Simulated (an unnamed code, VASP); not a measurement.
**One calculation of Sn, two programs**

File INCAR:

```
SYSTEM = Sn
PREC = Accurate ; ENCUT = 600
EDIFF = 1E-6 ; ISMEAR = 0
SIGMA = 0.1 ; LREAL = .FALSE.
LASPH = .TRUE. ; NELM = 80
ALGO = Fast ; ISIF = 3
LWAVE = .FALSE. ; LCHARG = .FALSE.
GGA = PS ; IBRION = 2
NSW = 90 ; EDIFFG = -0.04
```

Contents of KPOINTS:

```
Automatic mesh
0
G
  6 6 2
  0 0 0
```

File POSCAR:

```
Sn
1.0
    4.0166735406      0.0000000000      0.0000000000
   -2.0083367703      3.4785413248      0.0000000000
    0.0000000000      0.0000000000     10.9397206186
Sn
4
Direct
    0.0000000000      0.0000000000      0.2500000000
    0.0000000000      0.0000000000      0.7500000000
    0.3333333333      0.6666666667      0.7500000000
    0.6666666667      0.3333333333      0.2500000000
```

Input for the unnamed code:

```yaml
crystal:
  lattice:
    - [4.0166735406, 0.0, 0.0]
    - [-2.0083367703, 3.4785413248, 0.0]
    - [0.0, 0.0, 10.9397206186]
  atoms:
    - { symbol: Sn, position: [0.0, 0.0, 0.25] }
    - { symbol: Sn, position: [0.0, 0.0, 0.75] }
    - { symbol: Sn, position: [0.3333333333, 0.6666666667, 0.75] }
    - { symbol: Sn, position: [0.6666666667, 0.3333333333, 0.25] }
basis:
  ecutwfc: 420
kpoints:
  mp_grid: { grid: [6, 6, 2] }
hamiltonian:
  xc: pbesol
scf:
  occupations: { method: gaussian, width: 0.1 }
  lower_state_search: "off"
output:
  forces: true
  stress: true
  eigenvalues: true
relax:
  adjacent_minimum: "off"
  f_tol: 0.04
  max_steps: 70
  cell: { stress_tol: 0.4 }
```

Alike in both runs: task relaxation of cell and atoms; functional PBEsol; k mesh 6 × 6 × 2; occupations gaussian, width 0.1 eV; no spin polarisation.

|  | VASP | unnamed code |
| --- | --- | --- |
| version | VASP 6.6.1 | unnamed code |
| potentials or method | VASP PAW PBE potentials, release 64 (Sn_d), cutoff 600 eV | scalar-relativistic, plane waves, PAW |
| valence electrons in the cell | 56 | 56 |

The unnamed code gave:

```
gap on the k mesh at the Fermi level, each at its own relaxed structure (eV) : none
relaxed volume (Å³/atom)                                                     : 32.04
relaxed cell length with the largest relative difference (Å)                 : 5.588
```

Question: What did VASP give for the same quantities?

Answer: gap on the k mesh at the Fermi level, each at its own relaxed structure (eV): none; relaxed volume (Å³/atom): 32.10; relaxed cell length with the largest relative difference (Å): 5.610.

VASP's potentials were made for PBE, not for PBEsol. A gap of «none» marks a metal or a gap that the smearing closes.

Noted on VASP's run: the volume moved by over 15 %.
